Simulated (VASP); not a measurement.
Wanted: the native input for a VASP 6.6.1 run.

| Property | Result |
| --- | --- |
| Task | single point |
| Functional | PBEsol |
| Potentials or basis | VASP PAW PBE potentials, release 64 (Ti_sv, Al) |
| Cutoff | 500 eV |
| k mesh | 18 × 10 × 10 |
| Occupations | gaussian, width 0.15 eV |
| Spin | no spin polarisation |
| Dipole correction | no |
| Further INCAR settings | ALGO = Normal; EDIFF = 1e-06; NBANDS = 18 |

The structure of TiAl3 lies in POSCAR:

```
TiAl3
1.0
    2.7813912058      0.0000000000      0.0000000000
    0.0000000000      4.6710700323      0.0000000000
    0.0000000000      0.0000000000      4.8934030395
Ti Al
1 3
Direct
    0.0000000000      0.5000000000      0.1631682049
    0.5000000000      0.5000000000      0.6640465240
    0.5000000000      0.0000000000      0.3331101826
   -0.0254227733     -0.0151380043      0.8396740885
```

This cell differs from its parent crystal: atom 4 (Al) moved -0.100 Å along Cartesian [1 1 0].

The input as run:

INCAR

```
ALGO = Normal ; EDIFF = 1E-6
ENCUT = 500 ; GGA = PS
GGA_COMPAT = F ; ISIF = 2
ISMEAR = 0 ; LASPH = T
LCHARG = F ; LREAL = F
LWAVE = F ; NBANDS = 18
NELM = 120 ; PREC = Accurate
SIGMA = 0.15
```

KPOINTS

```
k-points
0
Gamma
  18 10 10
```

Potentials or basis: VASP PAW PBE potentials, release 64 (Ti_sv, Al).

The run is started by

```console
$ cat potpaw_PBE.64/Ti_sv/POTCAR potpaw_PBE.64/Al/POTCAR > POTCAR
$ mpirun -np 1 vasp_std > vasp.out
```

Results of the run:

| Quantity | Value |
| --- | --- |
| Pressure | 0.2 GPa |
| Largest force | 0.414 eV/Å |
| Band gap on the k mesh | zero (an odd number of electrons rules out a gap without spin polarisation) |

Caveat: the cell differs from its parent crystal (atom 4 (Al) moved -0.100 Å along Cartesian [1 1 0]); the PAW data sets were made with another functional, which shifts forces and pressure a little.

It took 14 min on 1 thread of Oxide Virtual Turin-like Processor, with other jobs on the host, peak memory 0.87 GiB.
